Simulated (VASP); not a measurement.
The system is As3I.

```
As I
1.0
     4.66201    0.00000    0.00000
     0.00000    4.66201    0.00000
     0.00000    0.00000    4.61409
As I
3 1
Direct
  0.00000 0.50000 0.50000
  0.50000 0.00000 0.50000
  0.50000 0.50000 0.00000
  0.00000 0.00000 0.00000
```

| Property | Result |
| --- | --- |
| Program | VASP 6.6.1 |
| Task | relaxation of cell and atoms |
| Functional | PBE |
| Potentials or basis | VASP PAW PBE potentials, release 64 (As, I) |
| Cutoff | 600 eV |
| k mesh | 4 × 4 × 4 |
| Occupations | gaussian, width 0.1 eV |
| Spin | no spin polarisation |

At the start: pressure -5.2 GPa; volume 25.07 Å³/atom.

Question: Where does the relaxation end?

Answer: Over 14 steps the energy falls by 158.2 meV/atom and the volume is 22.25 Å³/atom (-11.2 %); space group Pm-3m (No. 221, to 0.1 Å) before, P4/mmm (No. 123, to 0.1 Å).

Step by step:
```
step  energy change (eV)  largest force (eV/Å)  pressure (GPa)  volume (Å³)
   1              0.0000                0.0000           -5.15       100.28
   2             -0.1913                0.0000            0.70        89.03
   3             -0.1924                0.0000            0.20        89.73
   4             -0.2203                0.0000            0.29        89.45
   5             -0.3327                0.0000            0.62        88.48
   6             -0.5767                0.0000            2.39        85.84
   7             -0.2691                0.0000           13.06        77.62
   8             -0.5723                0.0000            3.94        84.32
   9             -0.5908                0.0000            3.22        85.02
  10             -0.6035                0.0000            2.75        85.57
  11             -0.6095                0.0000            2.24        86.27
  12             -0.6180                0.0000            1.78        86.82
  13             -0.6320                0.0000            0.49        88.46
  14             -0.6329                0.0000            0.09        89.01
```

Final structure:
```
CELL_PARAMETERS angstrom
4.90186 0.00000 0.00000
0.00000 4.90186 0.00000
0.00000 0.00000 3.70454
ATOMIC_POSITIONS crystal
As 0.00000 0.50000 0.50000
As 0.50000 0.00000 0.50000
As 0.50000 0.50000 0.00000
I 0.00000 0.00000 0.00000
```

Caveat: a cell axis changed by over 15 % at a fixed basis, so the end point is rough.

The PBE cell relaxation behind this (4 atoms in its input) needed 4 min (wall time) on one MPI rank of Intel Xeon Platinum 8488C (Sapphire Rapids). The command was `mpirun -np 1 vasp_std > vasp.out`. The host was shared with other jobs, which can slow a run.
